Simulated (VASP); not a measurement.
# Sc (P6_3/mmc) in VASP: single point with PBEsol

Aim: the single point of Sc with PBEsol.

All numbers are computed with VASP 6.6.1; they aren't measurements. Logs are shortened: lines on timing, memory, paths and dates and some standing lists are left out, and cuts for length are marked.

## Step 1: The cell of the first run

Symmetry: P6_3/mmc, No. 194, hexagonal system. The conventional cell has a = 3.291 Å, b = 3.291 Å, c = 5.333 Å, α = 90.00°, β = 90.00°, γ = 120.00°. Sc (site symmetry -6m2) has 12 Sc at 3.27 to 3.29 Å within 4.3 Å.

## Step 2: Single point, PBEsol, collinear spin

INCAR reads:

```
SYSTEM = Sc
ALGO = Normal
EDIFF = 1E-6
ENCUT = 500
GGA = PS
GGA_COMPAT = .FALSE.
ISIF = 2
ISMEAR = 0
ISPIN = 2
LASPH = .TRUE.
LCHARG = .FALSE.
LMAXMIX = 4
LORBIT = 11
LREAL = .FALSE.
LWAVE = .FALSE.
MAGMOM = 1 1
NBANDS = 22
NELM = 200
PREC = Accurate
SIGMA = 0.1
```

KPOINTS reads:

```
k-points
0
G
  6 6 4
  0 0 0
```

POSCAR reads:

```
Sc
1.0
    3.2912249515      0.0000000000      0.0000000000
   -1.6456124757      2.8502844175      0.0000000000
    0.0000000000      0.0000000000      5.3325723900
Sc
2
Direct
    0.3333333300      0.6666666700      0.2500000000
    0.6666666700      0.3333333300      0.7500000000
```

Potentials or basis: VASP PAW PBE potentials, release 64 (Sc_sv).

Run with:

```bash
$ cat potpaw_PBE.64/Sc_sv/POTCAR > POTCAR
$ mpirun -np 1 vasp_std > vasp.out
```

OUTCAR:

```text
SYSTEM = Sc
   EDIFF = 1E-6
   ENCUT = 500
   GGA = PS
   ISIF = 2
   ISMEAR = 0
   ISPIN = 2
   LASPH = .TRUE.
   LORBIT = 11
   LREAL = .FALSE.
   NELM = 200
   PREC = Accurate

 ion  position               nearest neighbor table
   1  0.333  0.667  0.250-   2 3.27   2 3.27   2 3.27   2 3.27   2 3.27   2 3.27
   2  0.667  0.333  0.750-   1 3.27   1 3.27   1 3.27   1 3.27   1 3.27   1 3.27

  LATTYP: Found a hexagonal cell.
 ALAT       =     3.2912249515
 C/A-ratio  =     1.6202394150

  Lattice vectors:

 A1 = (   3.2912249515,   0.0000000000,   0.0000000000)
 A2 = (  -1.6456124757,   2.8502844175,   0.0000000000)
 A3 = (   0.0000000000,   0.0000000000,   5.3325723900)

Analysis of symmetry for initial positions (statically):
=====================================================================
 Subroutine PRICEL returns:
 Original cell was already a primitive cell.

 Routine SETGRP: Setting up the symmetry group for a
 hexagonal supercell.

 Subroutine GETGRP returns: Found 24 space group operations
 (whereof 12 operations were pure point group operations)
 out of a pool of 24 trial point group operations.

The static configuration has the point symmetry D_3d.
 The point group associated with its full space group is D_6h.

Analysis of symmetry for dynamics (positions and initial velocities):
=====================================================================
 Subroutine PRICEL returns:
 Original cell was already a primitive cell.

 Routine SETGRP: Setting up the symmetry group for a
 hexagonal supercell.

 Subroutine GETGRP returns: Found 24 space group operations
 (whereof 12 operations were pure point group operations)
 out of a pool of 24 trial point group operations.

The dynamic configuration has the point symmetry D_3d.
 The point group associated with its full space group is D_6h.

Analysis of structural, dynamic, and magnetic symmetry:
=====================================================================
 Subroutine PRICEL returns:
 Original cell was already a primitive cell.

 Routine SETGRP: Setting up the symmetry group for a
 hexagonal supercell.

 Subroutine GETGRP returns: Found 24 space group operations
 (whereof 12 operations were pure point group operations)
 out of a pool of 24 trial point group operations.

The overall configuration has the point symmetry D_3d.
 The point group associated with its full space group is D_6h.

 Subroutine INISYM returns: Found 24 space group operations
 (whereof 12 operations are pure point group operations),
 and found     1 'primitive' translations

----------------------------------------------------------------------------------------

                                     Primitive cell

  volume of cell :      50.0245

  direct lattice vectors                    reciprocal lattice vectors
     3.291224951  0.000000000  0.000000000     0.303838241  0.175421090  0.000000000
    -1.645612476  2.850284418  0.000000000     0.000000000  0.350842180  0.000000000
     0.000000000  0.000000000  5.332572390     0.000000000  0.000000000  0.187526756

  length of vectors
     3.291224951  3.291224951  5.332572390     0.350842180  0.350842180  0.187526756

  position of ions in fractional coordinates (direct lattice)
     0.333333330  0.666666670  0.250000000
     0.666666670  0.333333330  0.750000000

  ion indices of the primitive-cell ions
   primitive index   ion index
                 1           1
                 2           2

----------------------------------------------------------------------------------------

 KPOINTS: k-points

Automatic generation of k-mesh.
 Grid dimensions read from file:
 generate k-points for:    6    6    4

 Generating k-lattice:

  Cartesian coordinates                     Fractional coordinates (reciprocal lattice)
     0.050639707  0.029236848  0.000000000     0.166666667  0.000000000  0.000000000
     0.000000000  0.058473697  0.000000000     0.000000000  0.166666667  0.000000000
     0.000000000  0.000000000  0.046881689     0.000000000  0.000000000  0.250000000

  Length of vectors
     0.058473697  0.058473697  0.046881689

  Shift w.r.t. Gamma in fractional coordinates (k-lattice)
     0.000000000  0.000000000  0.000000000

 Subroutine IBZKPT returns following result:
 ===========================================

 Found     21 irreducible k-points:

 Following reciprocal coordinates:
            Coordinates               Weight
  0.000000  0.000000  0.000000      1.000000
  0.166667  0.000000  0.000000      6.000000
  0.333333  0.000000  0.000000      6.000000
  0.500000  0.000000  0.000000      3.000000
  0.166667  0.166667  0.000000      6.000000
  0.333333  0.166667  0.000000     12.000000
[... 13 lines left out ...]
  0.333333  0.166667  0.500000     12.000000
  0.333333  0.333333  0.500000      2.000000
   k-points           NKPTS =     21   k-points in BZ     NKDIM =     21   number of bands    NBANDS=     22
   number of dos      NEDOS =    301   number of ions     NIONS =      2
   total plane-waves  NPLWV =  23040
   dimension x,y,z NGX =    24 NGY =   24 NGZ =   40
   dimension x,y,z NGXF=    48 NGYF=   48 NGZF=   80
   ions per type =               2
   NGX,Y,Z   is equivalent  to a cutoff of  12.12, 12.12, 12.47 a.u.
   NGXF,Y,Z  is equivalent  to a cutoff of  24.25, 24.25, 24.94 a.u.
 SYSTEM =  Sc
   PREC   = accura    normal or accurate (medium, high low for compatibility)
   ISTART =      0    job   : 0-new  1-cont  2-samecut
   ICHARG =      2    charge: 1-file 2-atom 10-const
   ISPIN  =      2    spin polarized calculation?
   LNONCOLLINEAR =      F non collinear calculations
   LSORBIT =      F    spin-orbit coupling
   LASPH  =      T    aspherical Exc in radial PAW
   ENCUT  =  500.0 eV  36.75 Ry    6.06 a.u.   6.00  6.00  9.72*2*pi/ulx,y,z
   NELM   =    200;   NELMIN=  2; NELMDL= -5     # of ELM steps
   EDIFF  = 0.1E-05   stopping-criterion for ELM
   LREAL  =      F    real-space projection
   EDIFFG = 0.1E-04   stopping-criterion for IOM
   NSW    =      0    number of steps for IOM
   IBRION =     -1    ionic relax: 0-MD 1-quasi-New 2-CG
   NFREE  =      0    steps in history (QN), initial steepest desc. (CG)
   ISIF   =      2    stress and relaxation
   ISYM   =      2    0-nonsym 1-usesym 2-fastsym
   POTIM  = 0.5000    time-step for ionic-motion
   TEBEG  =    0.0;   TEEND  =   0.0 temperature during run
   PSTRESS=    0.0 pullay stress
   NELECT =      22.0000    total number of electrons
   NUPDOWN=      -1.0000    fix difference up-down
   EMIN   =  10.00;   EMAX   =-10.00  energy-range for DOS
   EFERMI =   0.00;   METHOD = LEGACY
   ISMEAR =     0;   SIGMA  =   0.10  broadening in eV -4-tet -1-fermi 0-gaus
   EFERMI_NEDOS =   21; number of points for ismear=-14 and -15
   IALGO  =     38    algorithm
   IMIX   =      4    mixing-type and parameters
     AMIX     =   0.40;   BMIX     =  1.00
     AMIX_MAG =   1.60;   BMIX_MAG =  1.00
  volume/ion in A,a.u.               =      25.01       168.79
  Fermi-wavevector in a.u.,A,eV,Ry     =   1.244959  2.352630 21.087965  1.549922
  Thomas-Fermi vector in A             =   2.379202
   LORBIT       =     11    0 simple, 1 ext, 2 COOP (PROOUT), +10 PAW based schemes
   GGA     = PS    functional components
   LHFCALC =     F    Hartree Fock is set to
   AEXX    =    0.0000 exact exchange contribution
   IVDW    =     0    specifies the selected vdW correction
   LEPSILON=     F    determine dielectric tensor
   LRPA    =     F    only Hartree local field effects (RPA)
 spin polarized calculation
 Gauss-broadening in eV      SIGMA  =   0.10
  energy-cutoff  :      500.00
  volume of cell :       50.02
 maximum number of plane-waves:      1296
   NGX = 13   NGY = 13   NGZ = 19

 number of electron      22.0000012 magnetization       0.0001237

 Free energy of the ion-electron system (eV)
  ---------------------------------------------------
  ext. energy  EPLUGINS =         0.00000000
  ---------------------------------------------------
  free energy    TOTEN  =       -13.19250849 eV

  energy without entropy =      -13.17432606  energy(sigma->0) =      -13.18341727

 E-fermi :   3.5017     XC(G=0):  -9.9312

 val. band max:        3.4603109849   @ k =   0.1667   0.0000   0.0000
 cond. band min:       3.5192194186   @ k =   0.5000   0.0000   0.5000
 fundamental gap:      0.0589084336
 Fermi energy:         3.5017305529

 spin component 1

 k-point     1 :       0.0000    0.0000    0.0000
  band No.  band energies     occupation
      1     -45.7571      1.00000
      2     -45.6987      1.00000
      3     -24.6356      1.00000
      4     -24.3246      1.00000
      5     -24.3246      1.00000
      6     -24.2723      1.00000
[... 14 lines left out ...]
     21      10.1486      0.00000
     22      15.6385      0.00000

 k-point     2 :       0.1667    0.0000    0.0000
  band No.  band energies     occupation
      1     -45.7446      1.00000
      2     -45.6932      1.00000
      3     -24.6025      1.00000
      4     -24.3954      1.00000
      5     -24.3468      1.00000
      6     -24.3447      1.00000
[... 14 lines left out ...]
     21      10.0700      0.00000
     22      14.4334      0.00000

 k-point     3 :       0.3333    0.0000    0.0000
  band No.  band energies     occupation
      1     -45.7175      1.00000
      2     -45.6840      1.00000
      3     -24.5389      1.00000
      4     -24.5228      1.00000
      5     -24.4824      1.00000
      6     -24.3887      1.00000
[... 14 lines left out ...]
     21       9.8660      0.00000
     22      11.0690      0.00000
[... 401 lines left out ...]
 k-point    20 :       0.3333    0.1667    0.5000
  band No.  band energies     occupation
      1     -45.6916      1.00000
      2     -45.6916      1.00000
      3     -24.5949      1.00000
      4     -24.5949      1.00000
      5     -24.4204      1.00000
      6     -24.4204      1.00000
[... 14 lines left out ...]
     21      11.0800      0.00000
     22      11.0800      0.00000

 k-point    21 :       0.3333    0.3333    0.5000
  band No.  band energies     occupation
      1     -45.6870      1.00000
      2     -45.6870      1.00000
      3     -24.5677      1.00000
      4     -24.5677      1.00000
      5     -24.4936      1.00000
      6     -24.4936      1.00000
[... 14 lines left out ...]
     21      10.5734      0.00000
     22      10.5734      0.00000
 Fermi energy:         3.5017305529

 spin component 2

 k-point     1 :       0.0000    0.0000    0.0000
  band No.  band energies     occupation
      1     -45.7571      1.00000
      2     -45.6987      1.00000
      3     -24.6356      1.00000
      4     -24.3246      1.00000
      5     -24.3246      1.00000
      6     -24.2723      1.00000
[... 14 lines left out ...]
     21      10.1487      0.00000
     22      15.6384      0.00000

 k-point     2 :       0.1667    0.0000    0.0000
  band No.  band energies     occupation
      1     -45.7445      1.00000
      2     -45.6931      1.00000
      3     -24.6024      1.00000
      4     -24.3954      1.00000
      5     -24.3468      1.00000
      6     -24.3446      1.00000
[... 14 lines left out ...]
     21      10.0700      0.00000
     22      14.4335      0.00000

 k-point     3 :       0.3333    0.0000    0.0000
  band No.  band energies     occupation
      1     -45.7174      1.00000
      2     -45.6839      1.00000
      3     -24.5389      1.00000
      4     -24.5227      1.00000
      5     -24.4823      1.00000
      6     -24.3886      1.00000
[... 14 lines left out ...]
     21       9.8660      0.00000
     22      11.0691      0.00000
[... 401 lines left out ...]
 k-point    20 :       0.3333    0.1667    0.5000
  band No.  band energies     occupation
      1     -45.6915      1.00000
      2     -45.6915      1.00000
      3     -24.5948      1.00000
      4     -24.5948      1.00000
      5     -24.4204      1.00000
      6     -24.4204      1.00000
[... 14 lines left out ...]
     21      11.0801      0.00000
     22      11.0801      0.00000

 k-point    21 :       0.3333    0.3333    0.5000
  band No.  band energies     occupation
      1     -45.6870      1.00000
      2     -45.6870      1.00000
      3     -24.5677      1.00000
      4     -24.5677      1.00000
      5     -24.4936      1.00000
      6     -24.4936      1.00000
[... 14 lines left out ...]
     21      10.5734      0.00000
     22      10.5734      0.00000

------------------------ aborting loop because EDIFF is reached ----------------------------------------

  FORCE on cell =-STRESS in cart. coord.  units (eV):
  Direction    XX          YY          ZZ          XY          YZ          ZX
  --------------------------------------------------------------------------------------
  -------------------------------------------------------------------------------------
  Total       -0.5852478     -0.5852478     -1.5393086     -0.0000000     -0.0000000      0.0000000
  in kB      -18.7442406    -18.7442406    -49.3007751     -0.0000000     -0.0000000      0.0000000
  external PRESSURE =     -28.9297521 kB  Pullay stress =       0.0000000 kB

 VOLUME and BASIS-vectors are now :
 -----------------------------------------------------------------------------
  energy-cutoff  :      500.00
  volume of cell :       50.02
      direct lattice vectors                 reciprocal lattice vectors
     3.291224951  0.000000000  0.000000000     0.303838241  0.175421090  0.000000000
    -1.645612476  2.850284418  0.000000000     0.000000000  0.350842180  0.000000000
     0.000000000  0.000000000  5.332572390     0.000000000  0.000000000  0.187526756

 POSITION                                       TOTAL-FORCE (eV/Angst)
 -----------------------------------------------------------------------------------
     -0.00000      1.90019      1.33314        -0.000000      0.000000      0.000000
      1.64561      0.95009      3.99943         0.000000     -0.000000      0.000000
 -----------------------------------------------------------------------------------
    total drift:                               -0.000006      0.000003     -0.000000

  FREE ENERGIE OF THE ION-ELECTRON SYSTEM (eV)
  ---------------------------------------------------
  free  energy   TOTEN  =       -13.1925084862 eV

  energy  without entropy=      -13.1743260593  energy(sigma->0) =      -13.18341727

 total charge

# of ion       s       p       d       tot
------------------------------------------
    1        2.275   6.101   0.992   9.368
    2        2.275   6.101   0.992   9.368
--------------------------------------------------
tot          4.549  12.203   1.984  18.736

 magnetization (x)

# of ion       s       p       d       tot
------------------------------------------
    1       -0.000   0.000  -0.000  -0.000
    2       -0.000   0.000  -0.000  -0.000
--------------------------------------------------
tot         -0.000   0.000  -0.000  -0.000
```

It took 37 s on 1 thread of Intel Xeon (Emerald Rapids), shared host; peak memory 0.18 GiB.

What came out:

* Free energy: -13.1925 eV
* Pressure: -2.9 GPa
* Band gap on the k mesh: zero (filled and empty bands overlap)
* Net moment: 0.00 μB per cell
* Valence electrons inside the program's atomic spheres: Sc 9.37

Levels at points of the mesh, in eV from the Fermi level:
Spin up:
| k point | band 9 | band 10 | band 11 | band 12 | band 13 | band 14 |
| --- | --- | --- | --- | --- | --- | --- |
| (0.00, 0.00, 0.00) | -5.12 | -1.72 | 0.31 | 1.59 | 1.59 | 1.61 |
| (0.50, 0.00, 0.00) | -1.58 | -1.04 | -0.70 | -0.25 | 1.15 | 1.46 |
| (0.00, 0.00, 0.50) | -3.67 | -3.67 | 0.82 | 0.82 | 1.55 | 1.55 |
| (0.50, 0.00, 0.50) | -1.47 | -1.47 | 0.02 | 0.02 | 1.23 | 1.23 |
Spin down:
```csv
k point,band 9,band 10,band 11,band 12,band 13,band 14
"(0.00, 0.00, 0.00)",-5.12,-1.72,0.31,1.59,1.59,1.61
"(0.50, 0.00, 0.00)",-1.58,-1.04,-0.70,-0.25,1.15,1.46
"(0.00, 0.00, 0.50)",-3.67,-3.67,0.82,0.82,1.55,1.55
"(0.50, 0.00, 0.50)",-1.47,-1.47,0.02,0.02,1.23,1.23
```

Caveat: the k points lie up to 0.37 Å⁻¹ apart, too coarse for converged energies and pressures of a metal; the PAW data sets were made with another functional, which shifts forces and pressure a little.

The gap in the log of VASP goes by the Fermi energy; the results here count the filled bands.